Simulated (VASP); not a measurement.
A run of VASP 6.6.1 is set up as follows.

The input INCAR:

```
PREC     = Accurate       # precision mode
ENCUT    = 520            # plane-wave cutoff, eV
EDIFF    = 1E-6           # SCF threshold, eV
ISMEAR   = -1             # smearing method
SIGMA    = 0.02           # smearing width, eV
LREAL    = False          # projectors in reciprocal space
LASPH    = True           # aspherical terms in the spheres
NELM     = 60             # most SCF steps
ALGO     = Normal         # electronic algorithm
ISIF     = 2              # what is computed and relaxed
LWAVE    = False          # write WAVECAR
LCHARG   = True           # write CHGCAR
GGA      = PE             # functional
LELF     = True           # ELF
LVHAR    = True         
NBANDS   = 19             # bands
```

The input KPOINTS:

```
Automatic mesh
0
Gamma
  6 6 6
```

The input POSCAR:

```
SrCl2
1.0
    0.0000000000      3.6316109723      3.4365666580
    3.6316109723      0.0000000000      3.4365666580
    3.6316109723      3.6316109723      0.0000000000
Sr Cl
1 2
Direct
    0.0000000000      0.0000000000      0.0000000000
    0.2500000000      0.2500000000      0.2500000000
    0.7500000000      0.7500000000      0.7500000000
```

Potentials or basis: VASP PAW PBE potentials, release 64 (Sr_sv, Cl).

Run with:

```sh
$ cat potpaw_PBE.64/Sr_sv/POTCAR potpaw_PBE.64/Cl/POTCAR > POTCAR
$ mpirun -np 1 vasp_std > vasp.out
```

**Question.** Predict the pressure.

**Answer.** -1.1 GPa.

**Question.** What does it give for the band gap on the k mesh?

**Answer.** 4.80 eV (least direct gap 5.06 eV).

Stress tensor (GPa, compression positive):
```
-1.97  0.00  0.00
 0.00 -1.97  0.00
 0.00  0.00  0.67
```

Caveat: the cell differs from its parent crystal (epitaxial xy strain +3.8%). A k mesh can miss the band edges.

Timing: the PBE single point behind this (3 atoms in its input) took 57 s of wall time on one MPI rank of AMD EPYC 7R13. The host was shared with other jobs, which can slow a run.
